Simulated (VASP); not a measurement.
# SnS2 in VASP: single point with LDA

Aim: the single point of SnS2 with LDA.

Everything below comes from runs of VASP 6.6.1. Logs are shortened: lines on timing, memory, paths and dates and some standing lists are left out, and cuts for length are marked.

## (1) The cell of the first run

The cell holds a slab with vacuum, 3 atoms: a = 3.591 Å, b = 3.591 Å, c = 23.840 Å, α = 90.00°, β = 90.00°, γ = 120.00°.

## (2) Single point, LDA

File INCAR:

```
SYSTEM = SnS2
  PREC = Accurate
  ENCUT = 400
  EDIFF = 1E-6
  ISMEAR = 0
  SIGMA = 0.04
  LREAL = .FALSE.
  LASPH = .TRUE.
  NELM = 120
  ALGO = Normal
  ISIF = 2
  LWAVE = .FALSE.
  LCHARG = .FALSE.
  LDIPOL = .TRUE.
  IDIPOL = 3
  DIPOL = 0.5 0.5 0.378
  GGA = CA
  NBANDS = 20
  GGA_COMPAT = .FALSE.
  NELMDL = -8
```

File KPOINTS:

```
Automatic mesh
0
G
  12 12 1
  0 0 0
```

File POSCAR:

```
SnS2
1.0
    3.5908388354      0.0000000000      0.0000000000
   -1.7954194177      3.1097576523      0.0000000000
    0.0000000000      0.0000000000     23.8400000000
S Sn
2 1
Direct
    0.3333333333      0.6666666667      0.3164532953
    0.6666666667      0.3333333333      0.4405052023
    0.0000000000      0.0000000000      0.3783849626
```

Potentials or basis: VASP PAW LDA potentials, release 64 (S, Sn_d).

Command:

```sh
cat potpaw_LDA.64/S/POTCAR potpaw_LDA.64/Sn_d/POTCAR > POTCAR
mpirun -np 1 vasp_std > vasp.out
```

OUTCAR:

```text
SYSTEM = SnS2
   PREC = Accurate
   ENCUT = 400
   EDIFF = 1E-6
   ISMEAR = 0
   LREAL = .FALSE.
   LASPH = .TRUE.
   NELM = 120
   ISIF = 2
   GGA = CA
   NELMDL = -8

 ion  position               nearest neighbor table
   1  0.333  0.667  0.316-   3 2.55   3 2.55   3 2.55
   2  0.667  0.333  0.441-   3 2.55   3 2.55   3 2.55
   3  0.000  0.000  0.378-   1 2.55   1 2.55   1 2.55   2 2.55   2 2.55   2 2.55

  LATTYP: Found a hexagonal cell.
 ALAT       =     3.5908388354
 C/A-ratio  =     6.6391172349

  Lattice vectors:

 A1 = (   3.5908388354,   0.0000000000,   0.0000000000)
 A2 = (  -1.7954194177,   3.1097576523,   0.0000000000)
 A3 = (   0.0000000000,   0.0000000000,  23.8400000000)

Analysis of symmetry for initial positions (statically):
=====================================================================
 Subroutine PRICEL returns:
 Original cell was already a primitive cell.

 Routine SETGRP: Setting up the symmetry group for a
 hexagonal supercell.

 Subroutine GETGRP returns: Found  6 space group operations
 (whereof  6 operations were pure point group operations)
 out of a pool of 24 trial point group operations.

The static configuration has the point symmetry C_3v.

Analysis of symmetry for dynamics (positions and initial velocities):
=====================================================================
 Subroutine PRICEL returns:
 Original cell was already a primitive cell.

 Routine SETGRP: Setting up the symmetry group for a
 hexagonal supercell.

 Subroutine GETGRP returns: Found  6 space group operations
 (whereof  6 operations were pure point group operations)
 out of a pool of 24 trial point group operations.

The dynamic configuration has the point symmetry C_3v.

 Subroutine INISYM returns: Found  6 space group operations
 (whereof  6 operations are pure point group operations),
 and found     1 'primitive' translations

----------------------------------------------------------------------------------------

                                     Primitive cell

  volume of cell :     266.2127

  direct lattice vectors                    reciprocal lattice vectors
     3.590838835  0.000000000  0.000000000     0.278486461  0.160784233  0.000000000
    -1.795419418  3.109757652  0.000000000     0.000000000  0.321568467  0.000000000
     0.000000000  0.000000000 23.840000000     0.000000000  0.000000000  0.041946309

[... 83 lines left out ...]
   IBRION =     -1    ionic relax: 0-MD 1-quasi-New 2-CG
   NFREE  =      0    steps in history (QN), initial steepest desc. (CG)
   ISIF   =      2    stress and relaxation
   ISYM   =      2    0-nonsym 1-usesym 2-fastsym
   POTIM  = 0.5000    time-step for ionic-motion
   TEBEG  =    0.0;   TEEND  =   0.0 temperature during run
   PSTRESS=    0.0 pullay stress
   NELECT =      26.0000    total number of electrons
   NUPDOWN=      -1.0000    fix difference up-down
   EMIN   =  10.00;   EMAX   =-10.00  energy-range for DOS
   EFERMI =   0.00;   METHOD = LEGACY
   ISMEAR =     0;   SIGMA  =   0.04  broadening in eV -4-tet -1-fermi 0-gaus
   EFERMI_NEDOS =   21; number of points for ismear=-14 and -15
   IALGO  =     38    algorithm
   IMIX   =      4    mixing-type and parameters
     AMIX     =   0.40;   BMIX     =  1.00
     AMIX_MAG =   1.60;   BMIX_MAG =  1.00
  volume/ion in A,a.u.               =      88.74       598.83
  Fermi-wavevector in a.u.,A,eV,Ry     =   0.753916  1.424695  7.733409  0.568390
  Thomas-Fermi vector in A             =   1.851465
   LORBIT       =      0    0 simple, 1 ext, 2 COOP (PROOUT), +10 PAW based schemes
   GGA     = CA    functional components
   LHFCALC =     F    Hartree Fock is set to
   AEXX    =    0.0000 exact exchange contribution
   IVDW    =     0    specifies the selected vdW correction
   LEPSILON=     F    determine dielectric tensor
   LRPA    =     F    only Hartree local field effects (RPA)
 non-spin polarized calculation
 Gauss-broadening in eV      SIGMA  =   0.04
  energy-cutoff  :      400.00
  volume of cell :      266.21
 maximum number of plane-waves:      4866
 NGX is ok and might be reduce to    24
   NGX = 11   NGY = 11   NGZ = 77

 dipolmoment           0.000000      0.000000     -0.000001 electrons x Angstroem

 number of electron      25.9999990 magnetization

 dipolmoment           0.000000      0.000000      0.000789 electrons x Angstroem

 Free energy of the ion-electron system (eV)
  ---------------------------------------------------
  ext. energy  EPLUGINS =         0.00000000
  ---------------------------------------------------
  free energy    TOTEN  =       -14.94174366 eV

  energy without entropy =      -14.94174366  energy(sigma->0) =      -14.94174366

 E-fermi :  -3.6841     XC(G=0):  -2.9190

 val. band max:       -3.9515713144   @ k =   0.1667   0.0000   0.0000
 cond. band min:      -2.4903042332   @ k =   0.5000   0.0000   0.0000
 fundamental gap:      1.4612670812
 Fermi energy:        -3.6840809904

 k-point     1 :       0.0000    0.0000    0.0000
  band No.  band energies     occupation
      1     -24.7418      2.00000
      2     -24.7418      2.00000
      3     -24.6823      2.00000
      4     -24.6525      2.00000
      5     -24.6525      2.00000
      6     -17.7645      2.00000
[... 426 lines left out ...]
     19       5.2387      0.00000
     20       5.2559      0.00000

------------------------ aborting loop because EDIFF is reached ----------------------------------------

 vacuum level on the upper side and lower side of the slab       (xc-potential included)        -0.004        -0.016

  FORCE on cell =-STRESS in cart. coord.  units (eV):
  Direction    XX          YY          ZZ          XY          YZ          ZX
  --------------------------------------------------------------------------------------
  -------------------------------------------------------------------------------------
  Total        0.4699878      0.4699878     -0.0633686      0.0000000      0.0000000      0.0000000
  in kB        2.8285802      2.8285802     -0.3813781      0.0000000      0.0000000      0.0000000
  external PRESSURE =       1.7585941 kB  Pullay stress =       0.0000000 kB

 VOLUME and BASIS-vectors are now :
 -----------------------------------------------------------------------------
  energy-cutoff  :      400.00
  volume of cell :      266.21
      direct lattice vectors                 reciprocal lattice vectors
     3.590838835  0.000000000  0.000000000     0.278486461  0.160784233  0.000000000
    -1.795419418  3.109757652  0.000000000     0.000000000  0.321568467  0.000000000
     0.000000000  0.000000000 23.840000000     0.000000000  0.000000000  0.041946309

 POSITION                                       TOTAL-FORCE (eV/Angst)
 -----------------------------------------------------------------------------------
     -0.00000      2.07317      7.54425        -0.000000     -0.000000     -0.010239
      1.79542      1.03659     10.50164         0.000000     -0.000000     -0.035781
      0.00000      0.00000      9.02070         0.000000      0.000000      0.046020
 -----------------------------------------------------------------------------------
    total drift:                                0.000000     -0.000000     -0.000098

  FREE ENERGIE OF THE ION-ELECTRON SYSTEM (eV)
  ---------------------------------------------------
  free  energy   TOTEN  =       -14.9417436613 eV

  energy  without entropy=      -14.9417436613  energy(sigma->0) =      -14.94174366

 vacuum level on the upper side and lower side of the slab         2.822         2.815
```

OSZICAR:

```text
N       E                     dE             d eps       ncg     rms          rms(c)
DAV:   1     0.172286043678E+03    0.17229E+03   -0.10150E+04   896   0.877E+02
DAV:   2     0.543858211396E+01   -0.16685E+03   -0.16244E+03   968   0.219E+02
DAV:   3    -0.149080219984E+02   -0.20347E+02   -0.20269E+02   988   0.911E+01
[... 16 lines left out ...]
DAV:  20    -0.149417323257E+02   -0.15090E-04   -0.46299E-07   792   0.385E-03    0.142E-03
DAV:  21    -0.149417375918E+02   -0.52660E-05   -0.69909E-08   872   0.121E-03    0.154E-03
DAV:  22    -0.149417423025E+02   -0.47108E-05   -0.76543E-08   804   0.126E-03    0.109E-03
DAV:  23    -0.149417434114E+02   -0.11088E-05   -0.17980E-08   852   0.506E-04    0.391E-04
DAV:  24    -0.149417436613E+02   -0.24986E-06   -0.28175E-09   728   0.318E-04
   1 F= -.14941744E+02 E0= -.14941744E+02  d E =-.548314E-22
```

Wall time 3.6 min (1 thread of Intel Xeon (Emerald Rapids), shared host); peak memory 0.26 GiB.

Results:

```
Free energy            : -14.9417 eV
Largest force          : 0.046 eV/Å
Band gap on the k mesh : 1.46 eV (least direct gap 1.76 eV)
```

Forces in eV/Å, atoms in the order of the input:
```
S    0.000  0.000 -0.010
S    0.000  0.000 -0.036
Sn   0.000  0.000  0.046
```

Levels at points of the mesh, in eV from the valence-band top:
```tsv
k point	band 10	band 11	band 12	band 13	band 14	band 15	band 16	band 17
(0.00, 0.00, 0.00)	-0.49	-0.49	-0.06	-0.06	2.56	3.79	5.45	5.45
(0.50, 0.00, 0.00)	-2.36	-2.27	-0.66	-0.30	1.46	4.62	6.05	6.11
```

Caveat: spin-orbit coupling is left out, which moves the levels of the heavy elements.
